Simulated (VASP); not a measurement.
# Rb in VASP: single point with PBE

Aim: the single point of Rb with PBE.

Program: VASP 6.6.1. These are calculated values, not measurements. Logs are shortened: lines on timing, memory, paths and dates and some standing lists are left out, and cuts for length are marked.

## 1. The cell of the first run

The cell holds a slab with vacuum, 2 atoms: a = 4.911 Å, b = 4.911 Å, c = 18.010 Å, α = 90.00°, β = 90.00°, γ = 109.47°.

## 2. Single point, PBE

INCAR reads:

```
SYSTEM = Rb
PREC = Accurate
ENCUT = 400
EDIFF = 1E-6
ISMEAR = 0
SIGMA = 0.1
LREAL = .FALSE.
LASPH = .TRUE.
NELM = 120
ALGO = Normal
ISIF = 2
LWAVE = .FALSE.
LCHARG = .FALSE.
LDIPOL = .TRUE.
IDIPOL = 3
DIPOL = 0.5 0.5 0.500
GGA = PE
NBANDS = 16
GGA_COMPAT = .FALSE.
NELMDL = -8
```

KPOINTS reads:

```
Automatic mesh
0
G
  6 6 1
  0 0 0
```

POSCAR reads:

```
Rb
1.0
    4.9108700589      0.0000000000      0.0000000000
   -1.6369566863      4.6300126936      0.0000000000
    0.0000000000      0.0000000000     18.0097086125
Rb
2
Direct
    0.5000000000      0.5000000000      0.3886792480
    0.0000000000      0.0000000000      0.6113207520
```

Potentials or basis: VASP PAW PBE potentials, release 64 (Rb_sv).

Launch:

```sh
cat potpaw_PBE.64/Rb_sv/POTCAR > POTCAR
mpirun -np 1 vasp_std > vasp.out
```

OUTCAR:

```text
SYSTEM = Rb
   PREC = Accurate
   ENCUT = 400
   EDIFF = 1E-6
   ISMEAR = 0
   LREAL = .FALSE.
   LASPH = .TRUE.
   NELM = 120
   ISIF = 2
   GGA = PE
   NELMDL = -8

 ion  position               nearest neighbor table
   1  0.500  0.500  0.389-   2 4.91   2 4.91   2 5.67   2 5.67
   2  0.000  0.000  0.611-   1 4.91   1 4.91   1 5.67   1 5.67

  LATTYP: Found a base centered orthorhombic cell.
 ALAT       =     5.6705843010
 B/A-ratio  =     1.4142135624
 C/A-ratio  =     3.1759881622

  Lattice vectors:

 A1 = (   4.9108700589,   0.0000000000,   0.0000000000)
 A2 = (  -1.6369566863,   4.6300126936,   0.0000000000)
 A3 = (   0.0000000000,   0.0000000000,  18.0097086125)

Analysis of symmetry for initial positions (statically):
=====================================================================
 Subroutine PRICEL returns:
 Original cell was already a primitive cell.

 Routine SETGRP: Setting up the symmetry group for a
 base centered orthorhombic supercell.

 Subroutine GETGRP returns: Found  8 space group operations
 (whereof  4 operations were pure point group operations)
 out of a pool of  8 trial point group operations.

The static configuration has the point symmetry C_2v.
 The point group associated with its full space group is D_2h.

Analysis of symmetry for dynamics (positions and initial velocities):
=====================================================================
 Subroutine PRICEL returns:
 Original cell was already a primitive cell.

 Routine SETGRP: Setting up the symmetry group for a
 base centered orthorhombic supercell.

 Subroutine GETGRP returns: Found  8 space group operations
 (whereof  4 operations were pure point group operations)
 out of a pool of  8 trial point group operations.

The dynamic configuration has the point symmetry C_2v.
 The point group associated with its full space group is D_2h.

 Subroutine INISYM returns: Found  8 space group operations
 (whereof  4 operations are pure point group operations),
 and found     1 'primitive' translations

----------------------------------------------------------------------------------------

                                     Primitive cell

  volume of cell :     409.4938

  direct lattice vectors                    reciprocal lattice vectors
     4.910870059  0.000000000  0.000000000     0.203629904  0.071994043  0.000000000
    -1.636956686  4.630012694  0.000000000     0.000000000  0.215982129  0.000000000
     0.000000000  0.000000000 18.009708612     0.000000000  0.000000000  0.055525607

  length of vectors
     4.910870059  4.910870059 18.009708612     0.215982129  0.215982129  0.055525607

  position of ions in fractional coordinates (direct lattice)
     0.500000000  0.500000000  0.388679248
     0.000000000  0.000000000  0.611320752

  ion indices of the primitive-cell ions
   primitive index   ion index
                 1           1
                 2           2

----------------------------------------------------------------------------------------

 KPOINTS: Automatic mesh

Automatic generation of k-mesh.
 Grid dimensions read from file:
 generate k-points for:    6    6    1

 Generating k-lattice:

  Cartesian coordinates                     Fractional coordinates (reciprocal lattice)
     0.033938317  0.011999007  0.000000000     0.166666667  0.000000000  0.000000000
     0.000000000  0.035997022  0.000000000     0.000000000  0.166666667  0.000000000
     0.000000000  0.000000000  0.055525607     0.000000000  0.000000000  1.000000000

  Length of vectors
     0.035997022  0.035997022  0.055525607

  Shift w.r.t. Gamma in fractional coordinates (k-lattice)
     0.000000000  0.000000000  0.000000000

 Subroutine IBZKPT returns following result:
 ===========================================

 Found     13 irreducible k-points:

 Following reciprocal coordinates:
            Coordinates               Weight
  0.000000  0.000000  0.000000      1.000000
  0.166667  0.000000  0.000000      4.000000
  0.333333  0.000000  0.000000      4.000000
  0.500000  0.000000  0.000000      2.000000
  0.166667  0.166667  0.000000      2.000000
  0.333333  0.166667  0.000000      4.000000
  0.500000  0.166667  0.000000      4.000000
 -0.333333  0.166667  0.000000      4.000000
 -0.166667  0.166667  0.000000      2.000000
  0.333333  0.333333  0.000000      2.000000
  0.500000  0.333333  0.000000      4.000000
 -0.333333  0.333333  0.000000      2.000000
  0.500000  0.500000  0.000000      1.000000
   k-points           NKPTS =     13   k-points in BZ     NKDIM =     13   number of bands    NBANDS=     16
   number of dos      NEDOS =    301   number of ions     NIONS =      2
   total plane-waves  NPLWV = 122880
   dimension x,y,z NGX =    32 NGY =   32 NGZ =  120
   dimension x,y,z NGXF=    64 NGYF=   64 NGZF=  240
   ions per type =               2
   NGX,Y,Z   is equivalent  to a cutoff of  10.83, 10.83, 11.08 a.u.
   NGXF,Y,Z  is equivalent  to a cutoff of  21.67, 21.67, 22.15 a.u.
 SYSTEM =  Rb
   PREC   = accura    normal or accurate (medium, high low for compatibility)
   ISTART =      0    job   : 0-new  1-cont  2-samecut
   ICHARG =      2    charge: 1-file 2-atom 10-const
   ISPIN  =      1    spin polarized calculation?
   LNONCOLLINEAR =      F non collinear calculations
   LSORBIT =      F    spin-orbit coupling
   LASPH  =      T    aspherical Exc in radial PAW
   ENCUT  =  400.0 eV  29.40 Ry    5.42 a.u.   8.01  8.01 29.37*2*pi/ulx,y,z
   NELM   =    120;   NELMIN=  2; NELMDL= -8     # of ELM steps
   EDIFF  = 0.1E-05   stopping-criterion for ELM
   LREAL  =      F    real-space projection
   EDIFFG = 0.1E-04   stopping-criterion for IOM
   NSW    =      0    number of steps for IOM
   IBRION =     -1    ionic relax: 0-MD 1-quasi-New 2-CG
   NFREE  =      0    steps in history (QN), initial steepest desc. (CG)
   ISIF   =      2    stress and relaxation
   ISYM   =      2    0-nonsym 1-usesym 2-fastsym
   POTIM  = 0.5000    time-step for ionic-motion
   TEBEG  =    0.0;   TEEND  =   0.0 temperature during run
   PSTRESS=    0.0 pullay stress
   NELECT =      18.0000    total number of electrons
   NUPDOWN=      -1.0000    fix difference up-down
   EMIN   =  10.00;   EMAX   =-10.00  energy-range for DOS
   EFERMI =   0.00;   METHOD = LEGACY
   ISMEAR =     0;   SIGMA  =   0.10  broadening in eV -4-tet -1-fermi 0-gaus
   EFERMI_NEDOS =   21; number of points for ismear=-14 and -15
   IALGO  =     38    algorithm
   IMIX   =      4    mixing-type and parameters
     AMIX     =   0.40;   BMIX     =  1.00
     AMIX_MAG =   1.60;   BMIX_MAG =  1.00
  volume/ion in A,a.u.               =     204.75      1381.70
  Fermi-wavevector in a.u.,A,eV,Ry     =   0.577763  1.091814  4.541765  0.333810
  Thomas-Fermi vector in A             =   1.620798
   LORBIT       =      0    0 simple, 1 ext, 2 COOP (PROOUT), +10 PAW based schemes
   GGA     = PE    functional components
   LHFCALC =     F    Hartree Fock is set to
   AEXX    =    0.0000 exact exchange contribution
   IVDW    =     0    specifies the selected vdW correction
   LEPSILON=     F    determine dielectric tensor
   LRPA    =     F    only Hartree local field effects (RPA)
 non-spin polarized calculation
 Gauss-broadening in eV      SIGMA  =   0.10
  energy-cutoff  :      400.00
  volume of cell :      409.49
 maximum number of plane-waves:      7472
   NGX = 17   NGY = 17   NGZ = 59

 number of electron      17.9999999 magnetization

 dipolmoment           0.000000      0.000000     -0.000000 electrons x Angstroem

 Free energy of the ion-electron system (eV)
  ---------------------------------------------------
  ext. energy  EPLUGINS =         0.00000000
  ---------------------------------------------------
  free energy    TOTEN  =        -1.63378378 eV

  energy without entropy =       -1.61773093  energy(sigma->0) =       -1.62575735

 E-fermi :  -1.1075     XC(G=0):  -3.1074

 val. band max:       -1.1165637320   @ k =   0.5000   0.1667   0.0000
 cond. band min:      -1.0731047399   @ k =  -0.3333   0.1667   0.0000
 fundamental gap:      0.0434589921
 Fermi energy:        -1.1074558893

 k-point     1 :       0.0000    0.0000    0.0000
  band No.  band energies     occupation
      1     -30.2529      2.00000
      2     -30.2508      2.00000
      3     -14.3764      2.00000
      4     -14.3306      2.00000
      5     -14.3060      2.00000
      6     -14.2906      2.00000
[... 8 lines left out ...]
     15       1.9309      0.00000
     16       2.0483      0.00000

 k-point     2 :       0.1667    0.0000    0.0000
  band No.  band energies     occupation
      1     -30.2522      2.00000
      2     -30.2505      2.00000
      3     -14.3725      2.00000
      4     -14.3354      2.00000
      5     -14.3130      2.00000
      6     -14.3065      2.00000
[... 8 lines left out ...]
     15       1.7524      0.00000
     16       2.0433      0.00000

 k-point     3 :       0.3333    0.0000    0.0000
  band No.  band energies     occupation
      1     -30.2508      2.00000
      2     -30.2498      2.00000
      3     -14.3665      2.00000
      4     -14.3557      2.00000
      5     -14.3366      2.00000
      6     -14.3286      2.00000
[... 8 lines left out ...]
     15       1.4477      0.00000
     16       1.6476      0.00000

 k-point     4 :       0.5000    0.0000    0.0000
  band No.  band energies     occupation
      1     -30.2498      2.00000
      2     -30.2498      2.00000
      3     -14.3703      2.00000
      4     -14.3703      2.00000
      5     -14.3387      2.00000
      6     -14.3387      2.00000
[... 8 lines left out ...]
     15       1.5104      0.00000
     16       1.5104      0.00000

 k-point     5 :       0.1667    0.1667    0.0000
  band No.  band energies     occupation
      1     -30.2513      2.00000
      2     -30.2502      2.00000
      3     -14.3663      2.00000
      4     -14.3447      2.00000
      5     -14.3126      2.00000
      6     -14.3103      2.00000
[... 8 lines left out ...]
     15       1.3633      0.00000
     16       1.9475      0.00000

 k-point     6 :       0.3333    0.1667    0.0000
  band No.  band energies     occupation
      1     -30.2499      2.00000
      2     -30.2497      2.00000
      3     -14.3612      2.00000
      4     -14.3584      2.00000
      5     -14.3346      2.00000
      6     -14.3341      2.00000
[... 8 lines left out ...]
     15       1.3802      0.00000
     16       1.6469      0.00000

 k-point     7 :       0.5000    0.1667    0.0000
  band No.  band energies     occupation
      1     -30.2498      2.00000
      2     -30.2490      2.00000
      3     -14.3682      2.00000
      4     -14.3649      2.00000
      5     -14.3461      2.00000
      6     -14.3331      2.00000
[... 8 lines left out ...]
     15       1.2993      0.00000
     16       1.6881      0.00000

 k-point     8 :      -0.3333    0.1667    0.0000
  band No.  band energies     occupation
      1     -30.2507      2.00000
      2     -30.2492      2.00000
      3     -14.3664      2.00000
      4     -14.3468      2.00000
      5     -14.3389      2.00000
      6     -14.3259      2.00000
[... 8 lines left out ...]
     15       1.4481      0.00000
     16       1.9044      0.00000

 k-point     9 :      -0.1667    0.1667    0.0000
  band No.  band energies     occupation
      1     -30.2519      2.00000
      2     -30.2500      2.00000
      3     -14.3718      2.00000
      4     -14.3295      2.00000
      5     -14.3148      2.00000
      6     -14.3103      2.00000
[... 8 lines left out ...]
     15       1.9288      0.00000
     16       1.9827      0.00000

 k-point    10 :       0.3333    0.3333    0.0000
  band No.  band energies     occupation
      1     -30.2493      2.00000
      2     -30.2486      2.00000
      3     -14.3568      2.00000
      4     -14.3529      2.00000
      5     -14.3518      2.00000
      6     -14.3433      2.00000
[... 8 lines left out ...]
     15       1.0794      0.00000
     16       1.3333      0.00000

 k-point    11 :       0.5000    0.3333    0.0000
  band No.  band energies     occupation
      1     -30.2493      2.00000
      2     -30.2479      2.00000
      3     -14.3672      2.00000
      4     -14.3579      2.00000
      5     -14.3566      2.00000
      6     -14.3387      2.00000
[... 8 lines left out ...]
     15       1.4130      0.00000
     16       1.7995      0.00000

 k-point    12 :      -0.3333    0.3333    0.0000
  band No.  band energies     occupation
      1     -30.2499      2.00000
      2     -30.2482      2.00000
      3     -14.3632      2.00000
      4     -14.3528      2.00000
      5     -14.3449      2.00000
      6     -14.3323      2.00000
[... 8 lines left out ...]
     15       1.6814      0.00000
     16       1.7123      0.00000

 k-point    13 :       0.5000    0.5000    0.0000
  band No.  band energies     occupation
      1     -30.2490      2.00000
      2     -30.2474      2.00000
      3     -14.3755      2.00000
      4     -14.3626      2.00000
      5     -14.3571      2.00000
      6     -14.3409      2.00000
[... 8 lines left out ...]
     15       1.6071      0.00000
     16       1.8686      0.00000

------------------------ aborting loop because EDIFF is reached ----------------------------------------

 vacuum level on the upper side and lower side of the slab       (xc-potential included)        -0.349        -0.349

  FORCE on cell =-STRESS in cart. coord.  units (eV):
  Direction    XX          YY          ZZ          XY          YZ          ZX
  --------------------------------------------------------------------------------------
  -------------------------------------------------------------------------------------
  Total       -0.1733922     -0.1819363     -0.0209700     -0.0120831      0.0000000      0.0000000
  in kB       -0.6784111     -0.7118403     -0.0820469     -0.0472761      0.0000000      0.0000000
  external PRESSURE =      -0.4907661 kB  Pullay stress =       0.0000000 kB

 VOLUME and BASIS-vectors are now :
 -----------------------------------------------------------------------------
  energy-cutoff  :      400.00
  volume of cell :      409.49
      direct lattice vectors                 reciprocal lattice vectors
     4.910870059  0.000000000  0.000000000     0.203629904  0.071994043  0.000000000
    -1.636956686  4.630012694  0.000000000     0.000000000  0.215982129  0.000000000
     0.000000000  0.000000000 18.009708612     0.000000000  0.000000000  0.055525607

 POSITION                                       TOTAL-FORCE (eV/Angst)
 -----------------------------------------------------------------------------------
      1.63696      2.31501      7.00000        -0.000000      0.000000      0.005235
      0.00000      0.00000     11.00971         0.000000      0.000000     -0.005235
 -----------------------------------------------------------------------------------
    total drift:                               -0.000000      0.000000      0.000000

  FREE ENERGIE OF THE ION-ELECTRON SYSTEM (eV)
  ---------------------------------------------------
  free  energy   TOTEN  =        -1.6337837790 eV

  energy  without entropy=       -1.6177309290  energy(sigma->0) =       -1.62575735

 vacuum level on the upper side and lower side of the slab         0.767         0.767
```

Run time: 50 s. Hardware: 1 thread of Intel Xeon 8481C, shared host; peak memory 0.35 GiB.

What came out:

```
Free energy            : -1.6338 eV
Largest force          : 0.005 eV/Å
Band gap on the k mesh : zero (bands 9 and 10 overlap by 1.29 eV)
```

Forces in eV/Å, atoms in the order of the input:
```
Rb   0.000  0.000  0.005
Rb   0.000  0.000 -0.005
```

Levels at points of the mesh, in eV from the Fermi level:
```tsv
k point	band 7	band 8	band 9	band 10	band 11	band 12
(0.00, 0.00, 0.00)	-13.18	-13.18	-1.73	-0.79	0.60	1.36
(0.50, 0.00, 0.00)	-13.19	-13.19	0.14	0.14	1.05	1.05
(0.50, 0.50, 0.00)	-13.22	-13.22	0.50	0.81	1.14	1.59
```

The gap in the log of VASP goes by the Fermi energy; the results here count the filled bands.